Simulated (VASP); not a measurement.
# LiSnH3 (P6_3/mmc) in VASP: notebook, part 2 of 3

VASP 6.6.1.

**3. Single point, PBE**

This run uses another cell than the first one, of 17.88 Å³/atom.

INCAR reads:

```
PREC = Accurate
ENCUT = 520
EDIFF = 1E-7
ISMEAR = 0
SIGMA = 0.1
LREAL = False
LASPH = True
NELM = 60
ALGO = Normal
ISIF = 2
LWAVE = False
LCHARG = True
GGA = PE
LELF = True
LVHAR = True
NBANDS = 31
```

KPOINTS reads:

```
Automatic mesh
0
Gamma
  3 3 4
```

POSCAR reads:

```
LiSnH3
1.0
    6.2638317600      0.0000000000      0.0000000000
   -3.1319158800      5.4246374300      0.0000000000
    0.0000000000      0.0000000000      5.2616186800
Li Sn H
2 2 6
Direct
    0.0000000000      0.0000000000      0.0000000000
    0.0000000000      0.0000000000      0.5000000000
    0.3333333300      0.6666666700      0.7500000000
    0.6666666700      0.3333333300      0.2500000000
    0.8333333300      0.6666666700      0.7500000000
    0.3333333300      0.1666666700      0.7500000000
    0.8333333300      0.1666666700      0.7500000000
    0.1666666700      0.3333333300      0.2500000000
    0.6666666700      0.8333333300      0.2500000000
    0.1666666700      0.8333333300      0.2500000000
```

Potentials or basis: VASP PAW PBE potentials, release 64 (Li_sv, Sn_d, H).

On the command line:

```bash
$ cat potpaw_PBE.64/Li_sv/POTCAR potpaw_PBE.64/Sn_d/POTCAR potpaw_PBE.64/H/POTCAR > POTCAR
$ mpirun -np 1 vasp_std > vasp.out
```

It took 31 s on 1 thread of Intel Xeon 6975P-C (Granite Rapids), shared host; peak memory 0.3 GiB.

Results (log left out):

| Property | Result |
| --- | --- |
| Free energy | -25.5777 eV |
| Largest force | 0.148 eV/Å |
| Band gap on the k mesh | 0.08 eV (least direct gap 0.42 eV) |

Forces in eV/Å, atoms in the order of the input:
```
Li   0.000  0.000  0.000
Li   0.000  0.000  0.000
Sn   0.000  0.000  0.000
Sn   0.000  0.000  0.000
H    0.000  0.148  0.000
H   -0.128 -0.074  0.000
H    0.128 -0.074  0.000
H    0.000 -0.148  0.000
H    0.128  0.074  0.000
H   -0.128  0.074  0.000
```

Levels at points of the mesh, in eV from the valence-band top:
```csv
k point,band 18,band 19,band 20,band 21,band 22,band 23
"(0.00, 0.00, 0.00)",-1.49,-1.03,-1.03,0.08,1.33,1.33
"(0.00, 0.00, 0.50)",-0.81,-0.81,-0.81,0.48,0.48,0.48
```

Caveat: the cutoff is under 1.25 times the usual one of these potentials, so pressure, stress and relaxed cells hold a basis-set (Pulay) error; the smearing spreads over this small gap; spin-orbit coupling is left out, which moves the levels of the heavy elements. A k mesh can miss the band edges.

**4. Single point, PBE**

This run uses another cell than the first one, of 9.90 Å³/atom.

INCAR reads:

```
PREC = Accurate ; ENCUT = 520
EDIFF = 1E-7 ; ISMEAR = 0
SIGMA = 0.1 ; LREAL = False
LASPH = True ; NELM = 100
ALGO = Normal ; ISIF = 2
LWAVE = False ; LCHARG = False
GGA = PE ; NBANDS = 31
```

KPOINTS reads:

```
regular mesh
0
Gamma
  6 6 4
```

POSCAR reads:

```
LiSnH3
1.0
    5.0389227945      0.0000000000      0.0000000000
   -2.5194613973      4.3638351478      0.0000000000
    0.0000000000      0.0000000000      4.5038248711
Li Sn H
2 2 6
Direct
    0.0000000000      0.0000000000      0.0000000000
    0.0000000000      0.0000000000      0.5000000000
    0.3333333333      0.6666666667      0.7500000000
    0.6666666667      0.3333333333      0.2500000000
    0.8250653756      0.6501307513      0.7500000000
    0.3498692487      0.1749346244      0.7500000000
    0.8250653756      0.1749346244      0.7500000000
    0.1749346244      0.3498692487      0.2500000000
    0.6501307513      0.8250653756      0.2500000000
    0.1749346244      0.8250653756      0.2500000000
```

Potentials or basis: VASP PAW PBE potentials, release 64 (Li_sv, Sn_d, H).

On the command line:

```bash
$ cat potpaw_PBE.64/Li_sv/POTCAR potpaw_PBE.64/Sn_d/POTCAR potpaw_PBE.64/H/POTCAR > POTCAR
$ mpirun -np 1 vasp_std > vasp.out
```

OUTCAR:

```text
PREC = Accurate
   ENCUT = 520
   EDIFF = 1E-7
   ISMEAR = 0
   LREAL = False
   LASPH = True
   NELM = 100
   ISIF = 2
   GGA = PE

 ion  position               nearest neighbor table
   1  0.000  0.000  0.000-   2 2.25   2 2.25   4 3.12   3 3.12   4 3.12   3 3.12   4 3.12   3 3.12

   2  0.000  0.000  0.500-   1 2.25   1 2.25   4 3.12   3 3.12   4 3.12   3 3.12   4 3.12   3 3.12

   3  0.333  0.667  0.750-   1 3.12   2 3.12   1 3.12   2 3.12   1 3.12   2 3.12   4 3.68   4 3.68
                             4 3.68   4 3.68   4 3.68   4 3.68
   4  0.667  0.333  0.250-   1 3.12   2 3.12   1 3.12   2 3.12   1 3.12   2 3.12   3 3.68   3 3.68
                             3 3.68   3 3.68   3 3.68   3 3.68
   5  0.825  0.650  0.750-
   6  0.350  0.175  0.750-
   7  0.825  0.175  0.750-
   8  0.175  0.350  0.250-
   9  0.650  0.825  0.250-
  10  0.175  0.825  0.250-

  LATTYP: Found a hexagonal cell.
 ALAT       =     5.0389227945
 C/A-ratio  =     0.8938070804

  Lattice vectors:

 A1 = (   5.0389227945,   0.0000000000,   0.0000000000)
 A2 = (  -2.5194613973,   4.3638351478,   0.0000000000)
 A3 = (   0.0000000000,   0.0000000000,   4.5038248711)

Analysis of symmetry for initial positions (statically):
=====================================================================
 Subroutine PRICEL returns:
 Original cell was already a primitive cell.

 Routine SETGRP: Setting up the symmetry group for a
 hexagonal supercell.

 Subroutine GETGRP returns: Found 24 space group operations
 (whereof 12 operations were pure point group operations)
 out of a pool of 24 trial point group operations.

The static configuration has the point symmetry D_3d.
 The point group associated with its full space group is D_6h.

[... 148 lines left out ...]
  Thomas-Fermi vector in A             =   2.345687
   LORBIT       =      0    0 simple, 1 ext, 2 COOP (PROOUT), +10 PAW based schemes
   GGA     = PE    functional components
   LHFCALC =     F    Hartree Fock is set to
   AEXX    =    0.0000 exact exchange contribution
   IVDW    =     0    specifies the selected vdW correction
   LEPSILON=     F    determine dielectric tensor
   LRPA    =     F    only Hartree local field effects (RPA)
 non-spin polarized calculation
 Gauss-broadening in eV      SIGMA  =   0.10
  energy-cutoff  :      520.00
  volume of cell :       99.03
 maximum number of plane-waves:      2698
 NGX is ok and might be reduce to    40

 number of electron      40.0000018 magnetization

 Free energy of the ion-electron system (eV)
  ---------------------------------------------------
  ext. energy  EPLUGINS =         0.00000000
  ---------------------------------------------------
  free energy    TOTEN  =       -29.03967247 eV

  energy without entropy =      -29.03594596  energy(sigma->0) =      -29.03780921

 E-fermi :   4.4601     XC(G=0):  -9.8448

 val. band max:        4.3925780819   @ k =   0.3333   0.0000   0.0000
 cond. band min:       4.4857333636   @ k =   0.0000   0.0000   0.2500
 fundamental gap:      0.0931552817
 Fermi energy:         4.4601117837

 k-point     1 :       0.0000    0.0000    0.0000
  band No.  band energies     occupation
      1     -40.4301      2.00000
      2     -40.2978      2.00000
      3     -16.8579      2.00000
      4     -16.8579      2.00000
      5     -16.8537      2.00000
      6     -16.8228      2.00000
[... 703 lines left out ...]
     30      14.1452      0.00000
     31      15.1481      0.00000

------------------------ aborting loop because EDIFF is reached ----------------------------------------

  FORCE on cell =-STRESS in cart. coord.  units (eV):
  Direction    XX          YY          ZZ          XY          YZ          ZX
  --------------------------------------------------------------------------------------
  -------------------------------------------------------------------------------------
  Total       -0.0591191     -0.0591191     -0.2807882      0.0000000      0.0000000      0.0000000
  in kB       -0.9564255     -0.9564255     -4.5425722      0.0000000      0.0000000      0.0000000
  external PRESSURE =      -2.1518078 kB  Pullay stress =       0.0000000 kB

 VOLUME and BASIS-vectors are now :
 -----------------------------------------------------------------------------
  energy-cutoff  :      520.00
  volume of cell :       99.03
      direct lattice vectors                 reciprocal lattice vectors
     5.038922795  0.000000000  0.000000000     0.198455114  0.114578114  0.000000000
    -2.519461397  4.363835148  0.000000000     0.000000000  0.229156228  0.000000000
     0.000000000  0.000000000  4.503824871     0.000000000  0.000000000  0.222033500

 POSITION                                       TOTAL-FORCE (eV/Angst)
 -----------------------------------------------------------------------------------
      0.00000      0.00000      0.00000        -0.000000     -0.000000      0.000000
      0.00000      0.00000      2.25191        -0.000000     -0.000000      0.000000
     -0.00000      2.90922      3.37787        -0.000000     -0.000000      0.000000
      2.51946      1.45461      1.12596        -0.000000     -0.000000     -0.000000
      2.51946      2.83706      3.37787         0.000000     -0.025419     -0.000000
      1.32222      0.76339      3.37787         0.022013      0.012709     -0.000000
      3.71670      0.76339      3.37787        -0.022013      0.012709     -0.000000
      0.00000      1.52677      1.12596        -0.000000      0.025419      0.000000
      1.19724      3.60045      1.12596        -0.022013     -0.012709      0.000000
     -1.19724      3.60045      1.12596         0.022013     -0.012709      0.000000
 -----------------------------------------------------------------------------------
    total drift:                                0.000000     -0.000000      0.000000

  FREE ENERGIE OF THE ION-ELECTRON SYSTEM (eV)
  ---------------------------------------------------
  free  energy   TOTEN  =       -29.0396724743 eV

  energy  without entropy=      -29.0359459555  energy(sigma->0) =      -29.03780921
```

Wall time 32 s (1 thread of Intel Xeon 6975P-C (Granite Rapids), shared host); peak memory 0.25 GiB.

Results:

| Property | Result |
| --- | --- |
| Free energy | -29.0397 eV |
| Largest force | 0.025 eV/Å |
| Band gap on the k mesh | zero (bands 20 and 21 overlap by 0.51 eV) |

Forces on the atoms (eV/Å):
```
Li   0.000  0.000  0.000
Li   0.000  0.000  0.000
Sn   0.000  0.000  0.000
Sn   0.000  0.000  0.000
H    0.000 -0.025  0.000
H    0.022  0.013  0.000
H   -0.022  0.013  0.000
H    0.000  0.025  0.000
H   -0.022 -0.013  0.000
H    0.022 -0.013  0.000
```

Levels at points of the mesh, in eV from the Fermi level:
| k point | band 18 | band 19 | band 20 | band 21 | band 22 | band 23 |
| --- | --- | --- | --- | --- | --- | --- |
| (0.00, 0.00, 0.00) | -2.03 | -2.03 | -0.72 | 0.80 | 2.14 | 2.14 |
| (0.50, 0.00, 0.00) | -1.98 | -0.09 | 0.36 | 0.47 | 1.85 | 3.43 |
| (0.00, 0.00, 0.50) | -1.62 | -1.60 | -1.60 | 0.47 | 0.47 | 0.47 |
| (0.50, 0.00, 0.50) | -2.76 | -1.97 | -1.97 | 3.50 | 3.50 | 4.84 |

Caveat: the cutoff is under 1.25 times the usual one of these potentials, so pressure, stress and relaxed cells hold a basis-set (Pulay) error; spin-orbit coupling is left out, which moves the levels of the heavy elements.

**5. Relaxation of cell and atoms, PBE**

This run uses another cell than the first one, of 17.88 Å³/atom.

INCAR reads:

```
SYSTEM = LiSnH3
PREC = Accurate ; ENCUT = 600
EDIFF = 1E-7 ; ISMEAR = 0
SIGMA = 0.1 ; LREAL = .False.
LASPH = .True. ; NELM = 60
ALGO = Normal ; ISIF = 3
LWAVE = .False. ; LCHARG = .False.
GGA = PE ; IBRION = 2
NSW = 90 ; EDIFFG = -0.04
```

KPOINTS reads:

```
regular mesh
0
Gamma
  3 3 4
  0 0 0
```

POSCAR reads:

```
LiSnH3
1.0
    6.2638317600      0.0000000000      0.0000000000
   -3.1319158800      5.4246374300      0.0000000000
    0.0000000000      0.0000000000      5.2616186800
Li Sn H
2 2 6
Direct
    0.0000000000      0.0000000000      0.0000000000
    0.0000000000      0.0000000000      0.5000000000
    0.3333333300      0.6666666700      0.7500000000
    0.6666666700      0.3333333300      0.2500000000
    0.8333333300      0.6666666700      0.7500000000
    0.3333333300      0.1666666700      0.7500000000
    0.8333333300      0.1666666700      0.7500000000
    0.1666666700      0.3333333300      0.2500000000
    0.6666666700      0.8333333300      0.2500000000
    0.1666666700      0.8333333300      0.2500000000
```

On the command line:

```bash
$ cat potpaw_PBE.64/Li_sv/POTCAR potpaw_PBE.64/Sn_d/POTCAR potpaw_PBE.64/H/POTCAR > POTCAR
$ mpirun -np 1 vasp_std > vasp.out
```

Run time: 3.5 min. Hardware: 1 thread of Intel Xeon 6975P-C (Granite Rapids), shared host; peak memory 0.34 GiB.

It converged, with:

```yaml
Free_energy: -29.0742 eV
Relaxed_volume: 9.86 Å³/atom
Relaxed_cell: a = 4.989 Å, b = 4.989 Å, c = 4.576 Å, α = 90.00°, β = 90.00°, γ = 120.00°
Space_group_after_relaxing_to_0.1_Å: P6_3/mmc (No. 194)
Energy_gained_by_relaxing: 349.7 meV/atom
Ionic_steps: 9
Pressure_after_relaxing: -0.6 GPa
Largest_force_after_relaxing: 0.020 eV/Å
Band_gap_on_the_k_mesh: 0.33 eV (least direct gap 0.69 eV)
```

Forces in eV/Å, atoms in the order of the input:
```
Li   0.000  0.000  0.000
Li   0.000  0.000  0.000
Sn   0.000  0.000  0.000
Sn   0.000  0.000  0.000
H    0.000  0.020  0.000
H   -0.018 -0.010  0.000
H    0.018 -0.010  0.000
H    0.000 -0.020  0.000
H    0.018  0.010  0.000
H   -0.018  0.010  0.000
```

Step by step:
| step | energy change (eV) | largest force (eV/Å) | pressure (GPa) | volume (Å³) |
| --- | --- | --- | --- | --- |
| 1 | 0.0000 | 0.1479 | -9.21 | 178.78 |
| 2 | -1.4577 | 0.0643 | -8.82 | 153.47 |
| 3 | -3.2026 | 0.5970 | 4.48 | 92.01 |
| 4 | -3.3013 | 0.3023 | -0.57 | 104.51 |
| 5 | -3.3044 | 0.3383 | -0.22 | 103.13 |
| 6 | -3.3051 | 0.3743 | -0.01 | 101.89 |
| 7 | -3.3764 | 0.3140 | -0.80 | 101.11 |
| 8 | -3.4965 | 0.0042 | -0.59 | 98.75 |
| 9 | -3.4967 | 0.0202 | -0.55 | 98.64 |

Final structure:
```
Li Sn H
1.0
     4.98922    0.00000    0.00000
    -2.49461    4.32079    0.00000
     0.00000    0.00000    4.57552
Li Sn H
2 2 6
Direct
  0.00000 0.00000 0.00000
  0.00000 0.00000 0.50000
  0.33333 0.66667 0.75000
  0.66667 0.33333 0.25000
  0.82315 0.64630 0.75000
  0.35370 0.17685 0.75000
  0.82315 0.17685 0.75000
  0.17685 0.35370 0.25000
  0.64630 0.82315 0.25000
  0.17685 0.82315 0.25000
```

Levels at points of the mesh, in eV from the valence-band top:
```tsv
k point	band 16	band 17	band 18	band 19	band 20	band 21	band 22	band 23	band 24	band 25
(0.00, 0.00, 0.00)	-3.03	-2.94	-2.09	-2.09	-1.02	0.81	1.94	1.94	3.65	3.65
(0.00, 0.00, 0.50)	-1.70	-1.70	-1.70	-1.61	-1.61	0.36	0.36	0.36	0.36	2.84
```

Caveat: the cutoff is under 1.25 times the usual one of these potentials, so pressure, stress and relaxed cells hold a basis-set (Pulay) error; the volume moved by over 15 % at a fixed basis, so the end points are rough; spin-orbit coupling is left out, which moves the levels of the heavy elements.

(Continued in part 3 of 3.)

The gap in the log of VASP goes by the Fermi energy; the results here count the filled bands.